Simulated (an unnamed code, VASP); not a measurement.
Given: the input of a run of the unnamed code on Te2Mo.

File input.yaml:

```yaml
crystal:
  lattice:
    - [6.3189123666, 0.0, 0.0]
    - [0.0, 3.4570439464, 0.0]
    - [-0.0851657613, 0.0, 35.9330919416]
  atoms:
    - { symbol: Te, position: [0.4292511, 0.75, 0.54070358] }
    - { symbol: Te, position: [0.5707489, 0.25, 0.45929642] }
    - { symbol: Te, position: [0.92084787, 0.25, 0.55652732] }
    - { symbol: Te, position: [0.07915213, 0.75, 0.44347268] }
    - { symbol: Mo, position: [0.18134756, 0.25, 0.49746537] }
    - { symbol: Mo, position: [0.81865244, 0.75, 0.50253463] }
hamiltonian:
  xc: blyp
  pseudopotentials: { kind: paw }
  dispersion: d3bj
kpoints:
  mp_grid: { grid: [4, 8, 1] }
scf:
  occupations: { method: fermi_dirac, width: 0.05 }
output:
  forces: true
  stress: true
  eigenvalues: true
```

Potentials or basis: unnamed-code PAW.

The run is started by

```bash
$ dft run input.yaml --threads 2 --pin off --max-ram 5120MiB --backend cpu --events-out ev --progress --plain --runs-dir out
```

Question: Translate it to VASP 6.6.1. Potentials there: VASP PAW PBE potentials, release 64 (Te, Mo_sv).

Answer: As run (the cutoff follows the program's own potentials):

File INCAR:

```
SYSTEM = Te2Mo
PREC = Accurate ; ENCUT = 520
EDIFF = 1E-6 ; ISMEAR = -1
SIGMA = 0.05 ; LREAL = .FALSE.
LASPH = .TRUE. ; NELM = 80
ALGO = Normal ; ISIF = 2
LWAVE = .FALSE. ; LCHARG = .FALSE.
GGA = B5 ; ALDAX = 1.0
AGGAX = 1.0 ; AGGAC = 1.0
ALDAC = 0.0 ; IVDW = 12
VDW_S6 = 1.0 ; VDW_S8 = 2.6996
VDW_A1 = 0.4298 ; VDW_A2 = 4.2359
NBANDS = 35
```

The input KPOINTS:

```
Automatic mesh
0
G
  4 8 1
  0 0 0
```

File POSCAR:

```
Te2Mo
1.0
    6.3189123666      0.0000000000      0.0000000000
    0.0000000000      3.4570439464      0.0000000000
   -0.0851657613      0.0000000000     35.9330919416
Te Mo
4 2
Direct
    0.4292511000      0.7500000000      0.5407035800
    0.5707489000      0.2500000000      0.4592964200
    0.9208478700      0.2500000000      0.5565273200
    0.0791521300      0.7500000000      0.4434726800
    0.1813475600      0.2500000000      0.4974653700
    0.8186524400      0.7500000000      0.5025346300
```

Potentials or basis: VASP PAW PBE potentials, release 64 (Te, Mo_sv).

Run with:

```console
$ cat potpaw_PBE.64/Te/POTCAR potpaw_PBE.64/Mo_sv/POTCAR > POTCAR
$ mpirun -np 1 vasp_std > vasp.out
```

Both were run:

|  | VASP | unnamed code | unnamed code less VASP |
| --- | --- | --- | --- |
| gap on the k mesh at the Fermi level (eV) | none | none | - |
| rms of the force components (eV/Å) | 0.346 | 0.317 | -0.0285 |

VASP's potentials were made for PBE, not for BLYP. Atom by atom the forces differ by 0.029 eV/Å (rms over components). A gap of «none» marks a metal or a gap that the smearing closes. VASP's potentials hold 52 valence electrons a cell and the unnamed code's 92, so a difference there can come from the potentials and not from the codes.

Spin-orbit coupling is off throughout.

Time and hardware:

- unnamed code: 23 s of wall time on 2 threads of an Arm Neoverse V1, started by `dft run input.yaml --threads 2 --pin off --max-ram 5120MiB --backend cpu --events-out ev --progress --plain --runs-dir out`.

Each time is that of a single run on a host shared with other jobs, which can slow it. A time includes anything else that the run computed. The unnamed code was a development build.
